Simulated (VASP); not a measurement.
I, 1 atom in the cell. It takes space group Im-3m (No. 229, cubic). The conventional cell has a = 4.162 Å, b = 4.162 Å, c = 4.162 Å, α = 90.00°, β = 90.00°, γ = 90.00°. I (site symmetry m-3m) has 14 I at 3.60 to 4.16 Å within 4.7 Å. 

| Item | Value |
| --- | --- |
| Program | VASP 6.6.1 |
| Task | single point |
| Functional | PBE |
| Potentials or basis | VASP PAW PBE potentials, release 64 (I) |
| Cutoff | 500 eV |
| k mesh | 13 × 13 × 13 |
| Occupations | fermi-dirac, width 0.1 eV |
| Spin | no spin polarisation |
| Dipole correction | no |
| Further INCAR settings | ALGO = Normal; EDIFF = 1e-06; NBANDS = 10 |

Potentials or basis: VASP PAW PBE potentials, release 64 (I).

The run is started by

```sh
$ cat potpaw_PBE.64/I/POTCAR > POTCAR
$ mpirun -np 1 vasp_std > vasp.out
```

Hardware: 1 thread of Intel Xeon 8481C (shared host).

Problem. Estimate the wall time of this run.

Solution. Run time: 14 s on 1 thread of Intel Xeon 8481C, with other jobs on the host, peak memory 0.17 GiB. Counts: scf iterations 9, k points 84.
